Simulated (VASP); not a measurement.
# AcSiAg (P-6m2) in VASP: relaxation of shape and atoms at fixed volume with PBEsol

Aim: the relaxation of shape and atoms at fixed volume of AcSiAg with PBEsol.

Everything below comes from runs of VASP 6.6.1. Logs are shortened: lines on timing, memory, paths and dates and some standing lists are left out, and cuts for length are marked.

### 1 The cell of the first run

It takes space group P-6m2 (No. 187, hexagonal). The conventional cell has a = 4.422 Å, b = 4.422 Å, c = 4.384 Å, α = 90.00°, β = 90.00°, γ = 120.00°. Ac (site symmetry -6m2) has 6 Ag at 3.36 Å and 6 Si at 3.36 Å and 8 Ac at 4.38 to 4.42 Å within 4.5 Å. Ag (site symmetry -6m2) has 3 Si at 2.55 Å and 6 Ac at 3.36 Å within 3.4 Å. Within 3.4 Å of Si (site symmetry -6m2) lie 3 Ag at 2.55 Å and 6 Ac at 3.36 Å.

### 2 Relaxation of shape and atoms at fixed volume, PBEsol (24.75 Å³/atom)

INCAR reads:

```
ALGO = Normal
EDIFF = 1E-6
EDIFFG = -0.01
ENCUT = 600
GGA = PS
IBRION = 2
ISIF = 4
ISMEAR = 0
LASPH = True
LCHARG = False
LREAL = False
LWAVE = False
NELM = 100
NSW = 60
PREC = Accurate
SIGMA = 0.05
```

KPOINTS reads:

```
k-points
0
Gamma
  8 8 8
```

POSCAR reads:

```
AcSiAg
1.0
    4.4224085695      0.0000000000      0.0000000000
   -2.2112042848      3.8299181671      0.0000000000
    0.0000000000      0.0000000000      4.3835313078
Ac Ag Si
1 1 1
Direct
    0.0000000000      0.0000000000      0.0000000000
    0.6666666667      0.3333333333      0.5000000000
    0.3333333333      0.6666666667      0.5000000000
```

Potentials or basis: VASP PAW PBE potentials, release 64 (Ac, Ag, Si).

Launch:

```sh
$ cat potpaw_PBE.64/Ac/POTCAR potpaw_PBE.64/Ag/POTCAR potpaw_PBE.64/Si/POTCAR > POTCAR
$ mpirun -np 1 vasp_std > vasp.out
```

OUTCAR:

```text
EDIFF = 1E-6
   EDIFFG = -0.01
   ENCUT = 600
   GGA = PS
   IBRION = 2
   ISIF = 4
   ISMEAR = 0
   LASPH = True
   LREAL = False
   NELM = 100
   NSW = 60
   PREC = Accurate

 ion  position               nearest neighbor table
   1  0.000  0.000  0.000-   2 3.36   3 3.36   2 3.36   3 3.36   2 3.36   2 3.36   3 3.36   3 3.36
                             2 3.36   2 3.36   3 3.36   3 3.36
   2  0.667  0.333  0.500-   3 2.55   3 2.55   3 2.55   1 3.36   1 3.36   1 3.36   1 3.36   1 3.36
                             1 3.36
   3  0.333  0.667  0.500-   2 2.55   2 2.55   2 2.55   1 3.36   1 3.36   1 3.36   1 3.36   1 3.36
                             1 3.36

  LATTYP: Found a hexagonal cell.
 ALAT       =     4.4224085695
 C/A-ratio  =     0.9912090299

  Lattice vectors:

 A1 = (   4.4224085695,   0.0000000000,   0.0000000000)
 A2 = (  -2.2112042848,   3.8299181671,   0.0000000000)
 A3 = (   0.0000000000,   0.0000000000,   4.3835313078)

Analysis of symmetry for initial positions (statically):
=====================================================================
 Subroutine PRICEL returns:
 Original cell was already a primitive cell.

 Routine SETGRP: Setting up the symmetry group for a
 hexagonal supercell.

 Subroutine GETGRP returns: Found 12 space group operations
 (whereof 12 operations were pure point group operations)
 out of a pool of 24 trial point group operations.

The static configuration has the point symmetry D_3h.

Analysis of symmetry for dynamics (positions and initial velocities):
=====================================================================
 Subroutine PRICEL returns:
 Original cell was already a primitive cell.

 Routine SETGRP: Setting up the symmetry group for a
 hexagonal supercell.

 Subroutine GETGRP returns: Found 12 space group operations
 (whereof 12 operations were pure point group operations)
 out of a pool of 24 trial point group operations.

The dynamic configuration has the point symmetry D_3h.

 Subroutine INISYM returns: Found 12 space group operations
 (whereof 12 operations are pure point group operations),
 and found     1 'primitive' translations

----------------------------------------------------------------------------------------

                                     Primitive cell

  volume of cell :      74.2459

[... 86 lines left out ...]
   LSORBIT =      F    spin-orbit coupling
   LASPH  =      T    aspherical Exc in radial PAW
   ENCUT  =  600.0 eV  44.10 Ry    6.64 a.u.   8.83  8.83  8.76*2*pi/ulx,y,z
   NELM   =    100;   NELMIN=  2; NELMDL= -5     # of ELM steps
   EDIFF  = 0.1E-05   stopping-criterion for ELM
   LREAL  =      F    real-space projection
   EDIFFG = -.1E-01   stopping-criterion for IOM
   NSW    =     60    number of steps for IOM
   IBRION =      2    ionic relax: 0-MD 1-quasi-New 2-CG
   NFREE  =      1    steps in history (QN), initial steepest desc. (CG)
   ISIF   =      4    stress and relaxation
   ISYM   =      2    0-nonsym 1-usesym 2-fastsym
   POTIM  = 0.5000    time-step for ionic-motion
   TEBEG  =    0.0;   TEEND  =   0.0 temperature during run
   PSTRESS=    0.0 pullay stress
   NELECT =      26.0000    total number of electrons
   NUPDOWN=      -1.0000    fix difference up-down
   EMIN   =  10.00;   EMAX   =-10.00  energy-range for DOS
   EFERMI =   0.00;   METHOD = LEGACY
   ISMEAR =     0;   SIGMA  =   0.05  broadening in eV -4-tet -1-fermi 0-gaus
   EFERMI_NEDOS =   21; number of points for ismear=-14 and -15
   IALGO  =     38    algorithm
   IMIX   =      4    mixing-type and parameters
     AMIX     =   0.40;   BMIX     =  1.00
     AMIX_MAG =   1.60;   BMIX_MAG =  1.00
  volume/ion in A,a.u.               =      24.75       167.01
  Fermi-wavevector in a.u.,A,eV,Ry     =   1.153918  2.180590 18.116536  1.331528
  Thomas-Fermi vector in A             =   2.290559
   LORBIT       =      0    0 simple, 1 ext, 2 COOP (PROOUT), +10 PAW based schemes
   GGA     = PS    functional components
   LHFCALC =     F    Hartree Fock is set to
   AEXX    =    0.0000 exact exchange contribution
   IVDW    =     0    specifies the selected vdW correction
   LEPSILON=     F    determine dielectric tensor
   LRPA    =     F    only Hartree local field effects (RPA)
 conjugate gradient relaxation of ions
 non-spin polarized calculation
 Gauss-broadening in eV      SIGMA  =   0.05
  energy-cutoff  :      600.00
  volume of cell :       74.25
 maximum number of plane-waves:      2519
 NGX is ok and might be reduce to    36
   NGX = 17   NGY = 17   NGZ = 17

 number of electron      26.0000004 magnetization

 Free energy of the ion-electron system (eV)
  ---------------------------------------------------
  ext. energy  EPLUGINS =         0.00000000
  ---------------------------------------------------
  free energy    TOTEN  =       -15.10244537 eV

  energy without entropy =      -15.10066493  energy(sigma->0) =      -15.10155515

 E-fermi :   7.2601     XC(G=0): -10.6146

 val. band max:        7.2282134617   @ k =   0.3750   0.0000   0.5000
 cond. band min:       7.2951828574   @ k =   0.3750   0.0000   0.3750
 fundamental gap:      0.0669693956
 Fermi energy:         7.2601354807

 k-point     1 :       0.0000    0.0000    0.0000
  band No.  band energies     occupation
      1     -27.7478      2.00000
      2      -7.4650      2.00000
      3      -7.3846      2.00000
      4      -7.3846      2.00000
      5      -1.5873      2.00000
      6       1.5756      2.00000
[... 457 lines left out ...]
      4      -7.4608      2.00000
      5      -0.4238      2.00000
      6       1.7630      2.00000
[... 9 lines left out ...]
     16      10.6809      0.00000
     17      11.0588      0.00000

 [... further k-points ...]
[... 5 lines left out ...]
  --------------------------------------------------------------------------------------
  -------------------------------------------------------------------------------------
  Total       -0.0630680     -0.0630680     -0.0521574      0.0000000      0.0000000      0.0000000
  in kB       -1.3609653     -1.3609653     -1.1255224      0.0000000      0.0000000      0.0000000
  external PRESSURE =      -1.2824844 kB  Pullay stress =       0.0000000 kB

 VOLUME and BASIS-vectors are now :
 -----------------------------------------------------------------------------
  energy-cutoff  :      600.00
  volume of cell :       74.25
      direct lattice vectors                 reciprocal lattice vectors
     4.422408569  0.000000000  0.000000000     0.226121125  0.130551092  0.000000000
    -2.211204285  3.829918167  0.000000000     0.000000000  0.261102185  0.000000000
     0.000000000  0.000000000  4.383531308     0.000000000  0.000000000  0.228126579

 POSITION                                       TOTAL-FORCE (eV/Angst)
 -----------------------------------------------------------------------------------
      0.00000      0.00000      0.00000         0.000000      0.000000      0.000000
      2.21120      1.27664      2.19177        -0.000000      0.000000      0.000000
     -0.00000      2.55328      2.19177         0.000000      0.000000      0.000000
 -----------------------------------------------------------------------------------
    total drift:                               -0.000000      0.000000      0.000000

  FREE ENERGIE OF THE ION-ELECTRON SYSTEM (eV)
  ---------------------------------------------------
  free  energy   TOTEN  =       -15.1024453655 eV

  energy  without entropy=      -15.1006649280  energy(sigma->0) =      -15.10155515

 reached required accuracy - stopping structural energy minimisation
```

Run time: 84 s. Hardware: 1 thread of Intel Xeon Platinum 8488C (Sapphire Rapids), shared host; peak memory 0.29 GiB.

Results:

| Item | Value |
| --- | --- |
| Free energy | -15.1024 eV |
| Pressure after relaxing | -0.1 GPa |
| Band gap on the k mesh | zero (bands 13 and 14 overlap by 1.16 eV) |

Final structure:
```
Ac Ag Si
1.0
     4.42241    0.00000    0.00000
    -2.21120    3.82992    0.00000
     0.00000    0.00000    4.38353
Ac Ag Si
1 1 1
Direct
  0.00000 0.00000 0.00000
  0.66667 0.33333 0.50000
  0.33333 0.66667 0.50000
```

Caveat: the PAW data sets were made with another functional, which shifts forces and pressure a little; spin-orbit coupling is left out, which moves the levels of the heavy elements.

The gap in the log of VASP goes by the Fermi energy; the results here count the filled bands.